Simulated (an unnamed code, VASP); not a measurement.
# ZnS: VASP beside the unnamed code

File INCAR:

```
  PREC = Accurate
  ENCUT = 520
  EDIFF = 1E-8
  ISMEAR = -1
  SIGMA = 0.02
  LREAL = F
  LASPH = T
  NELM = 60
  ALGO = Normal
  ISIF = 2
  LWAVE = F
  LCHARG = F
  GGA = CA
  LEFG = T
  NBANDS = 26
```

File KPOINTS:

```
regular mesh
0
Gamma
  13 13 7
```

The input POSCAR:

```
ZnS
1.0
    3.8227000000      0.0000000000      0.0000000000
   -1.9113500000      3.3105553110      0.0000000000
    0.0000000000      0.0000000000      6.2607000000
Zn S
2 2
Direct
    0.3333333333      0.6666666667      0.0000000000
    0.6666666667      0.3333333333      0.5000000000
    0.3333333333      0.6666666667      0.3748000000
    0.6666666667      0.3333333333      0.8748000000
```

Input for the unnamed code:

```yaml
crystal:
  lattice:
    - [3.8227, 0.0, 0.0]
    - [-1.91135, 3.310555311, 0.0]
    - [0.0, 0.0, 6.2607]
  atoms:
    - { symbol: Zn, position: [0.3333333333, 0.6666666667, 0.0] }
    - { symbol: Zn, position: [0.6666666667, 0.3333333333, 0.5] }
    - { symbol: S, position: [0.3333333333, 0.6666666667, 0.3748] }
    - { symbol: S, position: [0.6666666667, 0.3333333333, 0.8748] }
kpoints:
  mp_grid: { grid: [13, 13, 7] }
scf:
  occupations: { method: fermi_dirac, width: 0.02 }
hamiltonian:
  xc: lda
  pseudopotentials: { kind: paw }
output:
  forces: true
  stress: true
  populations: true
  efg:
    quadrupole_moments_barn: { Zn: 0.122, S: -0.0694 }
    contact_densities: true
  write_density: true
  write_potential: true
  elf: true
  volumetric_format: npy
```

Alike in both runs: task electric field gradients; functional LDA; k mesh 13 × 13 × 7; occupations fermi-dirac, width 0.02 eV; no spin polarisation.

|  | VASP | unnamed code |
| --- | --- | --- |
| version | VASP 6.6.1 | unnamed code |
| potentials or method | VASP PAW LDA potentials, release 64 (Zn, S) | plane-wave PAW, scalar-relativistic |
| plane-wave cutoff (eV) | 520 | 420 |
| valence electrons in the cell | 36 | 36 |

The unnamed code gave:

```
gap on the k mesh at the Fermi level (eV)                     : 1.91
pressure (GPa)                                                : -4.8
traceless stress, the component that is largest in VASP (GPa) : 0.10
size of Vzz on the site where it differs most (V/Å²)          : 0.4
```

Task: Which values does VASP return?

Result: gap on the k mesh at the Fermi level (eV): 1.94; pressure (GPa): -4.5; traceless stress, the component that is largest in VASP (GPa): 0.10; size of Vzz on the site where it differs most (V/Å²): 0.6.

LDA's correlation is that of Perdew and Zunger in VASP and of Perdew and Wang (1992) in the unnamed code.

Time and hardware:

- unnamed code: 14 s of wall time on 1 thread of an Intel Xeon 6975P-C (Granite Rapids), started by `dft run input.yaml --threads 1 --pin off --max-ram 3072MiB --backend cpu --events-out ev --progress --plain --runs-dir out`.

Each run was timed once on a host shared with other jobs, which can slow it. A run may also have computed things that aren't shown. The unnamed code was a development build.
